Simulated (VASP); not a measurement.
# HfSi (Fm-3m) in VASP: single point with r2SCAN

Aim: the single point of HfSi with r2SCAN.

Everything below comes from runs of VASP 6.6.1. Logs are shortened: lines on timing, memory, paths and dates and some standing lists are left out, and cuts for length are marked.

## (1) The cell of the first run

The structure is cubic, space group Fm-3m (No. 225). Conventional cell: a = 5.059 Å, b = 5.059 Å, c = 5.059 Å, α = 90.00°, β = 90.00°, γ = 90.00°. Hf (site symmetry m-3m) has 6 Si at 2.53 Å within 3.3 Å. Si (site symmetry m-3m) has 6 Hf at 2.53 Å within 3.3 Å.

## (2) Single point, r2SCAN

POSCAR

```
HfSi
1.0
    0.0000000000      2.5296670000      2.5296670000
    2.5296670000      0.0000000000      2.5296670000
    2.5296670000      2.5296670000      0.0000000000
Hf Si
1 1
Direct
    0.5000000000      0.5000000000      0.5000000000
    0.0000000000      0.0000000000      0.0000000000
```

INCAR.step1

```
SYSTEM = HfSi
PREC = Accurate
ENCUT = 550
ISMEAR = -1
SIGMA = 0.1
LREAL = .False.
LASPH = .True.
NELM = 120
NBANDS = 14
GGA = PE
ALGO = Normal
EDIFF = 1E-5
LWAVE = .True.
LCHARG = .False.
GGA_COMPAT = .False.
```

INCAR.step2

```
SYSTEM = HfSi
PREC = Accurate
ENCUT = 550
EDIFF = 1E-6
ISMEAR = -1
SIGMA = 0.1
LREAL = .False.
LASPH = .True.
NELM = 120
ALGO = Normal
ISIF = 2
LWAVE = .False.
LCHARG = .False.
METAGGA = R2SCAN
LMIXTAU = .True.
NBANDS = 14
ISTART = 1
GGA_COMPAT = .False.
```

KPOINTS

```
regular mesh
0
Gamma
  11 11 11
  0 0 0
```

Potentials or basis: VASP PAW PBE potentials, release 64 (Hf_pv, Si).

On the command line:

```console
$ cat potpaw_PBE.64/Hf_pv/POTCAR potpaw_PBE.64/Si/POTCAR > POTCAR
$ cp INCAR.step1 INCAR
$ mpirun -np 1 vasp_std > vasp.out
$ cp INCAR.step2 INCAR
$ mpirun -np 1 vasp_std > vasp.out
```

OUTCAR:

```text
SYSTEM = HfSi
   PREC = Accurate
   ENCUT = 550
   EDIFF = 1E-6
   ISMEAR = -1
   LREAL = .False.
   LASPH = .True.
   NELM = 120
   ISIF = 2
   METAGGA = R2SCAN
   ISTART = 1

 ion  position               nearest neighbor table
   1  0.500  0.500  0.500-   2 2.53   2 2.53   2 2.53   2 2.53   2 2.53   2 2.53
   2  0.000  0.000  0.000-   1 2.53   1 2.53   1 2.53   1 2.53   1 2.53   1 2.53

  LATTYP: Found a face centered cubic cell.
 ALAT       =     5.0593340000

  Lattice vectors:

 A1 = (   0.0000000000,   2.5296670000,   2.5296670000)
 A2 = (   2.5296670000,   0.0000000000,   2.5296670000)
 A3 = (   2.5296670000,   2.5296670000,   0.0000000000)

Analysis of symmetry for initial positions (statically):
=====================================================================
 Subroutine PRICEL returns:
 Original cell was already a primitive cell.

 Routine SETGRP: Setting up the symmetry group for a
 face centered cubic supercell.

 Subroutine GETGRP returns: Found 48 space group operations
 (whereof 48 operations were pure point group operations)
 out of a pool of 48 trial point group operations.

The static configuration has the point symmetry O_h .

Analysis of symmetry for dynamics (positions and initial velocities):
=====================================================================
 Subroutine PRICEL returns:
 Original cell was already a primitive cell.

 Routine SETGRP: Setting up the symmetry group for a
 face centered cubic supercell.

 Subroutine GETGRP returns: Found 48 space group operations
 (whereof 48 operations were pure point group operations)
 out of a pool of 48 trial point group operations.

The dynamic configuration has the point symmetry O_h .

 Subroutine INISYM returns: Found 48 space group operations
 (whereof 48 operations are pure point group operations),
 and found     1 'primitive' translations

----------------------------------------------------------------------------------------

                                     Primitive cell

  volume of cell :      32.3758

  direct lattice vectors                    reciprocal lattice vectors
     0.000000000  2.529667000  2.529667000    -0.197654474  0.197654474  0.197654474
     2.529667000  0.000000000  2.529667000     0.197654474 -0.197654474  0.197654474
     2.529667000  2.529667000  0.000000000     0.197654474  0.197654474 -0.197654474

  length of vectors
     3.577489380  3.577489380  3.577489380     0.342347591  0.342347591  0.342347591

[... 88 lines left out ...]
   POTIM  = 0.5000    time-step for ionic-motion
   TEBEG  =    0.0;   TEEND  =   0.0 temperature during run
   PSTRESS=    0.0 pullay stress
   NELECT =      14.0000    total number of electrons
   NUPDOWN=      -1.0000    fix difference up-down
   EMIN   =  10.00;   EMAX   =-10.00  energy-range for DOS
   EFERMI =   0.00;   METHOD = LEGACY
   ISMEAR =    -1;   SIGMA  =   0.10  broadening in eV -4-tet -1-fermi 0-gaus
   EFERMI_NEDOS =   21; number of points for ismear=-14 and -15
   IALGO  =     38    algorithm
   IMIX   =      4    mixing-type and parameters
     AMIX     =   0.40;   BMIX     =  1.00
     AMIX_MAG =   1.60;   BMIX_MAG =  1.00
  volume/ion in A,a.u.               =      16.19       109.24
  Fermi-wavevector in a.u.,A,eV,Ry     =   1.237972  2.339428 20.851944  1.532575
  Thomas-Fermi vector in A             =   2.372517
   LORBIT       =      0    0 simple, 1 ext, 2 COOP (PROOUT), +10 PAW based schemes
   METAGGA = R2SCAN    functional components
   LHFCALC =     F    Hartree Fock is set to
   AEXX    =    0.0000 exact exchange contribution
   IVDW    =     0    specifies the selected vdW correction
   LEPSILON=     F    determine dielectric tensor
   LRPA    =     F    only Hartree local field effects (RPA)
 non-spin polarized calculation
  energy-cutoff  :      550.00
  volume of cell :       32.38
 maximum number of plane-waves:       959
   NGX = 13   NGY = 13   NGZ = 13

 number of electron      14.0000000 magnetization

 Free energy of the ion-electron system (eV)
  ---------------------------------------------------
  ext. energy  EPLUGINS =         0.00000000
  ---------------------------------------------------
  free energy    TOTEN  =       -54.70376616 eV

  energy without entropy =      -54.68876447  energy(sigma->0) =      -54.69626532

 E-fermi :   7.5376     XC(G=0): -12.5329

 val. band max:        7.4830776710   @ k =   0.0909   0.0909   0.0000
 cond. band min:       7.6159570162   @ k =   0.0000   0.0000   0.0000
 fundamental gap:      0.1328793452
 Fermi energy:         7.5376048044

 k-point     1 :       0.0000    0.0000    0.0000
  band No.  band energies     occupation
      1     -23.6738      2.00000
      2     -23.6738      2.00000
      3     -23.6738      2.00000
      4      -4.2238      2.00000
      5       7.6160      0.62712
      6       7.6160      0.62709
      7       7.6160      0.62708
      8       8.4598      0.00020
      9       8.4598      0.00020
     10      10.5612      0.00000
     11      10.5612      0.00000
     12      10.5612      0.00000
     13      16.6200      0.00000
     14      18.6918      0.00000
[... 377 lines left out ...]
      1     -23.8610      2.00000
      2     -23.7483      2.00000
      3     -23.6934      2.00000
      4      -2.3173      2.00000
      5       4.4016      2.00000
      6       5.2890      2.00000
      7       5.6096      2.00000
      8       8.8660      0.00000
      9      10.2166      0.00000
     10      12.4154      0.00000
     11      12.4170      0.00000
     12      16.4306      0.00000
     13      16.8267      0.00000
     14      18.9319      0.00000

 [... further k-points ...]

------------------------ aborting loop because EDIFF is reached ----------------------------------------

  FORCE on cell =-STRESS in cart. coord.  units (eV):
  Direction    XX          YY          ZZ          XY          YZ          ZX
  --------------------------------------------------------------------------------------
  -------------------------------------------------------------------------------------
  Total        5.4984219      5.4984219      5.4984219      0.0000000     -0.0000000      0.0000000
  in kB      272.1000238    272.1000238    272.1000238      0.0000000     -0.0000000      0.0000000
  external PRESSURE =     272.1000238 kB  Pullay stress =       0.0000000 kB

 VOLUME and BASIS-vectors are now :
 -----------------------------------------------------------------------------
  energy-cutoff  :      550.00
  volume of cell :       32.38
      direct lattice vectors                 reciprocal lattice vectors
     0.000000000  2.529667000  2.529667000    -0.197654474  0.197654474  0.197654474
     2.529667000  0.000000000  2.529667000     0.197654474 -0.197654474  0.197654474
     2.529667000  2.529667000  0.000000000     0.197654474  0.197654474 -0.197654474

 POSITION                                       TOTAL-FORCE (eV/Angst)
 -----------------------------------------------------------------------------------
      2.52967      2.52967      2.52967         0.000000      0.000000      0.000000
      0.00000      0.00000      0.00000        -0.000000     -0.000000     -0.000000
 -----------------------------------------------------------------------------------
    total drift:                                0.000000      0.000000      0.000000

  FREE ENERGIE OF THE ION-ELECTRON SYSTEM (eV)
  ---------------------------------------------------
  free  energy   TOTEN  =       -54.7037661630 eV

  energy  without entropy=      -54.6887644726  energy(sigma->0) =      -54.69626532
```

Run time: 99 s. Hardware: 1 thread of Intel Xeon 8481C, shared host; peak memory 0.18 GiB.

Results:

| Property | Result |
| --- | --- |
| Free energy | -54.7038 eV |
| Pressure | 27.2 GPa |
| Band gap on the k mesh | zero (bands 7 and 8 overlap by 0.58 eV) |

Levels at points of the mesh, in eV from the Fermi level:
```tsv
k point	band 5	band 6	band 7	band 8	band 9	band 10
(0.00, 0.00, 0.00)	0.08	0.08	0.08	0.92	0.92	3.02
```

Caveat: the cell stands under pressure; the PAW data sets were made with another functional, which shifts forces and pressure a little; spin-orbit coupling is left out, which moves the levels of the heavy elements.

The gap in the log of VASP goes by the Fermi energy; the results here count the filled bands.